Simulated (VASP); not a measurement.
Write the native input for VASP 6.6.1 that does the following.

```yaml
Task: electric field gradients
Functional: PBE
Potentials_or_basis: VASP PAW PBE potentials, release 64 (Ga_d)
Cutoff: 520 eV
k_mesh: 17 × 17 × 17
Occupations: fermi-dirac, width 0.05 eV
Spin: no spin polarisation
Dipole_correction: no
Further_INCAR_settings: ALGO = Normal; EDIFF = 1e-08; NBANDS = 12
```

The structure of Ga lies in POSCAR:

```
Ga
1.0
    0.0000000000      2.1174158879      2.1174158879
    2.1174158879      0.0000000000      2.1174158879
    2.1174158879      2.1174158879      0.0000000000
Ga
1
Direct
    0.0000000000      0.0000000000      0.0000000000
```

These files were run (other wordings do the same):

INCAR

```
SYSTEM = Ga
PREC = Accurate ; ENCUT = 520
EDIFF = 1E-8 ; ISMEAR = -1
SIGMA = 0.05 ; LREAL = .FALSE.
LASPH = .TRUE. ; NELM = 100
ALGO = Normal ; ISIF = 2
LWAVE = .FALSE. ; LCHARG = .FALSE.
GGA = PE ; LEFG = .TRUE.
NBANDS = 12
```

KPOINTS

```
regular mesh
0
G
  17 17 17
  0 0 0
```

Potentials or basis: VASP PAW PBE potentials, release 64 (Ga_d).

Command:

```sh
$ cat potpaw_PBE.64/Ga_d/POTCAR > POTCAR
$ mpirun -np 1 vasp_std > vasp.out
```

It gave:

```yaml
Pressure: 0.1 GPa
```

Caveat: without QUAD_EFG the Cq values of the log hold for a quadrupole moment of 1 mb, not for the nuclei.

Wall time 23 s on 1 thread of Intel(R) Xeon(R) Platinum 8488C (Sapphire Rapids) (shared host), peak memory 0.16 GiB.
